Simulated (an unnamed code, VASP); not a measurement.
YHSe: VASP beside the unnamed code

Contents of INCAR:

```
SYSTEM = YHSe
  PREC = Accurate
  ENCUT = 500
  EDIFF = 1E-6
  ISMEAR = 0
  SIGMA = 0.01
  LREAL = .False.
  LASPH = .True.
  NELM = 120
  ALGO = Normal
  ISIF = 2
  LWAVE = .False.
  LCHARG = .True.
  LELF = .True.
  LVHAR = .True.
  NBANDS = 16
  GGA_COMPAT = .False.
```

KPOINTS

```
regular mesh
0
Gamma
  4 4 3
  0 0 0
```

Contents of POSCAR:

```
YHSe
1.0
    3.8409310000      0.0000000000      0.0000000000
   -1.9204660000      3.3263440000      0.0000000000
    0.0000000000      0.0000000000      3.9155500000
Y H Se
1 1 1
Direct
    0.0000000000      0.0000000000      0.0000000000
    0.3933333333      0.6666666667      0.0000000000
    0.6666666667      0.3333333333      0.5000000000
```

Input for the unnamed code:

```yaml
crystal:
  lattice:
    - [3.840931, 0.0, 0.0]
    - [-1.920466, 3.326344, 0.0]
    - [0.0, 0.0, 3.91555]
  atoms:
    - { symbol: "Y", position: [0.0, 0.0, 0.0] }
    - { symbol: H, position: [0.3933333333333333, 0.6666666666666666, 0.0] }
    - { symbol: Se, position: [0.6666666666666666, 0.3333333333333333, 0.5] }
basis:
  ecutwfc: 470.0
kpoints:
  mp_grid:
    grid: [4, 4, 3]
hamiltonian:
  xc: lda
scf:
  occupations:
    method: fixed
output:
  forces: true
```

Alike in both runs: task single point; functional LDA; k mesh 4 × 4 × 3; no spin polarisation.

|  | VASP | unnamed code |
| --- | --- | --- |
| version | VASP 6.6.1 | unnamed code |
| potentials or method | VASP PAW LDA potentials, release 64 (Y_sv, H, Se), cutoff 500 eV | plane waves, PAW |
| occupations | gaussian, width 0.01 eV | fixed |
| valence electrons in the cell | 18 | 28 |

VASP gave:

| Item | Value |
| --- | --- |
| rms of the force components (eV/Å) | 0.436 |

Task: Estimate the unnamed code's values.

Result: rms of the force components (eV/Å): 0.434.

LDA's correlation is that of Perdew and Zunger in VASP and of Perdew and Wang (1992) in the unnamed code. Atom by atom the forces differ by 0.002 eV/Å (rms over components). VASP's potentials hold 18 valence electrons a cell and the unnamed code's 28, so a difference there can come from the potentials and not from the codes.

The k mesh is coarse, so the values compare programs but aren't converged.

Time and hardware:

|  | VASP | unnamed code |
| --- | --- | --- |
| wall time | not given | 1.2 s |
| run on | 1 core | 1 thread |
| processor | AMD EPYC 9R45 (Zen 5) | Arm Neoverse V2 |
| launch command | `mpirun -np 1 vasp_std > vasp.out` | not recorded |

Each time is that of a single run on a host shared with other jobs, which can slow it. A run may also have computed things that aren't shown. The unnamed code was a development build. These times show the scale of the cost.
